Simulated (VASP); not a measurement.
Wanted: the native input for a VASP 6.6.1 run.

- Task: single point
- Functional: PBE
- Potentials or basis: VASP PAW PBE potentials, release 64 (Te)
- Cutoff: 520 eV
- k mesh: 12 × 12 × 12
- Occupations: fermi-dirac, width 0.05 eV
- Spin: no spin polarisation
- Dipole correction: no
- Further INCAR settings: ALGO = Normal; EDIFF = 1e-07; NBANDS = 13

The structure of Te lies in POSCAR:

```
Te
1.0
    1.9601040904     -1.1316666242      3.2022177594
    0.0000000000      2.2633332484      3.2022177594
   -1.9601040904     -1.1316666242      3.2022177594
Te
2
Direct
    0.2500000000      0.2500000000      0.2500000000
   -0.2500000000     -0.2500000000     -0.2500000000
```

This isn't the form of Te at room conditions, which is trigonal, of chains.

The input as run:

INCAR

```
SYSTEM = Te
PREC = Accurate ; ENCUT = 520
EDIFF = 1E-7 ; ISMEAR = -1
SIGMA = 0.05 ; LREAL = .False.
LASPH = .True. ; NELM = 100
ALGO = Normal ; ISIF = 2
LWAVE = .False. ; LCHARG = .False.
GGA = PE ; NBANDS = 13
```

KPOINTS

```
Automatic mesh
0
Gamma
  12 12 12
  0 0 0
```

Potentials or basis: VASP PAW PBE potentials, release 64 (Te).

Run with:

```console
$ cat potpaw_PBE.64/Te/POTCAR > POTCAR
$ mpirun -np 1 vasp_std > vasp.out
```

Results of the run:

```
Pressure               : 56.4 GPa
Band gap on the k mesh : zero (bands 6 and 7 overlap by 3.73 eV)
```

Caveat: the cell stands under pressure; spin-orbit coupling is left out, which moves the levels of the heavy elements.

It took 42 s on 1 thread of Intel(R) Xeon(R) 6975P-C (Granite Rapids) (shared host), peak memory 0.23 GiB.
